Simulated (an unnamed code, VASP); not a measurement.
One calculation of MgS, two programs

```
CELL_PARAMETERS angstrom
0.00000 2.82577 2.82577
2.82577 0.00000 2.82577
2.82577 2.82577 0.00000
ATOMIC_POSITIONS crystal
Mg 0.00000 0.00000 0.00000
S 0.25000 0.25000 0.25000
```

Alike in both runs: functional PBEsol; k mesh 8 × 8 × 8; occupations gaussian, width 0.02 eV; no spin polarisation.

The unnamed code relaxed the structure, and its values are those at the end. VASP's run is a single point on that final structure, the one shown.

```csv
,VASP,unnamed code
version,VASP 6.6.1,unnamed code
potentials or method,"VASP PAW PBE potentials, release 64 (Mg, S)","scalar-relativistic, plane waves, PAW"
plane-wave cutoff (eV),600,420
valence electrons in the cell,8,16
```

VASP gave:

- gap on the k mesh at the Fermi level (eV): 3.32
- least direct gap on the mesh (eV): 3.32
- pressure (GPa): -0.1

Question: What did the unnamed code give for the same quantities?

Answer: gap on the k mesh at the Fermi level (eV): 3.32; least direct gap on the mesh (eV): 3.32; pressure (GPa): 0.0.

VASP's potentials were made for PBE, not for PBEsol, and the unnamed code warns of the same on its side. With one functional, cell and mesh, what is left measures potentials, basis and numerics. VASP's potentials hold 8 valence electrons a cell and the unnamed code's 16, so a difference there can come from the potentials and not from the codes.

How long it took:

- unnamed code: 2.5 s of wall time on 6 threads of an Intel Xeon Platinum 8259CL (Skylake/Cascade Lake), started by `dft run input.yaml --threads 6 --pin off --max-ram 17408MiB --backend cpu --events-out ev --progress --plain --runs-dir out`.

Each run was timed once on a shared host, so it is rough. The unnamed code's time covers its whole relaxation, of 4 steps. The unnamed code was a development build.
